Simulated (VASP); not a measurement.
H3C2N: single point with r2SCAN

System: H3C2N.

```xyz
36
Lattice="8.0517 0.0000 0.0000 0.0000 8.0517 0.0000 0.0000 0.0000 8.0517" Properties=species:S:1:pos:R:3 pbc="T T T"
C     6.3933    1.6601    6.6550
C     6.9296    0.6433    7.4938
C     0.5345    5.0023    6.7534
C     1.5844    5.2379    7.7717
C     0.9635    6.6630    3.0419
C     1.0854    7.7632    3.9686
C     6.3924    1.3658    2.9463
C     6.9215    2.6951    2.6164
C     2.5386    3.5422    3.3666
C     3.3338    3.5354    4.5880
C     2.4960    1.3722   -0.1902
C     3.0274    0.8987    1.0286
N     7.4036   -0.2152    8.1302
N     2.4795    5.4256    8.4474
N     1.1863    8.5002    4.8596
N     7.3384    3.7024    2.2394
N     4.1039    3.5044    5.4584
N     3.3723    0.6022    2.1105
H     6.0946    2.5022    7.2192
H     7.0954    1.9195    5.8798
H     5.4590    1.2638    6.1398
H    -0.4374    4.9048    7.2225
H     0.4474    5.8477    6.1018
H     0.7895    4.1633    6.1131
H     0.3380    5.9302    3.4664
H     0.5513    6.9666    2.0334
H     1.9835    6.3095    2.8569
H     5.3239    1.4543    2.9604
H     6.6898    0.6132    2.2349
H     6.7743    1.0966    3.9127
H     1.8068    4.3382    3.3212
H     3.2558    3.7296    2.5523
H     2.0876    2.6308    3.2377
H     3.0033    2.2106   -0.6739
H     2.3008    0.6154   -0.9018
H     1.4988    1.8223   -0.0694
```

- Program: VASP 6.6.1
- Task: single point
- Functional: r2SCAN
- Potentials or basis: VASP PAW PBE potentials, release 64 (C, N, H)
- Cutoff: 580 eV
- k mesh: 1 × 1 × 1
- Occupations: fermi-dirac, width 0.02 eV
- Spin: no spin polarisation
- Dipole correction: no
- Further INCAR settings: LREAL = Auto; ALGO = Normal; EDIFF = 1e-06; NBANDS = 72

| Item | Value |
| --- | --- |
| Pressure | 0.8 GPa |
| Largest force | 3.839 eV/Å |
| Band gap on the k mesh | 6.93 eV |

Forces on the atoms (eV/Å):
```
C   -1.533 -1.246 -1.144
C    0.954 -1.479  0.803
C    0.543  0.096  0.892
C   -2.566 -0.577 -2.797
C    0.767  1.631 -1.675
C   -0.100 -0.190  0.493
C    0.449  1.354  0.155
C   -0.211 -1.481 -0.322
C    1.765  2.121  0.349
C    0.304  0.030 -0.153
C   -1.140  1.521 -0.741
C    0.517 -0.161  2.358
N   -0.513  0.942 -0.534
N    1.966  0.367  1.810
N   -0.113  0.253 -0.248
N    0.274  0.729 -0.026
N   -0.480  0.034 -0.128
N   -0.322  0.214 -1.670
H   -0.274  1.073  0.538
H    0.382  0.218 -0.198
H    1.019  0.475  0.590
H   -0.130 -0.327  0.165
H    0.172  0.804 -0.246
H    0.015 -0.384  0.214
H   -0.783 -1.080  0.414
H    0.332 -0.200  1.099
H   -0.227 -0.123 -0.076
H   -0.672 -0.255  0.126
H    0.158 -0.108 -0.460
H    0.016 -0.261  0.516
H   -0.106 -0.019  0.231
H   -0.275 -0.105  0.042
H   -1.144 -2.273 -0.338
H    0.753 -0.296  0.155
H    0.190 -1.032 -0.839
H    0.016 -0.267  0.644
```

Stress tensor (GPa, compression positive):
```
 0.62  0.47 -0.62
 0.47  1.57  0.45
-0.62  0.45  0.07
```

Levels at points of the mesh, in eV from the valence-band top:
| k point | band 44 | band 45 | band 46 | band 47 | band 48 | band 49 | band 50 | band 51 | band 52 | band 53 |
| --- | --- | --- | --- | --- | --- | --- | --- | --- | --- | --- |
| (0.00, 0.00, 0.00) | -0.28 | -0.26 | -0.16 | -0.13 | 0.00 | 6.93 | 7.31 | 7.41 | 7.48 | 7.51 |

Wall time 5.7 min on 1 thread of Intel Xeon 8481C, on a shared host, peak memory 0.61 GiB.

Caveat: the k points lie up to 0.78 Å⁻¹ apart; the PAW data sets were made with another functional, which shifts forces and pressure a little.
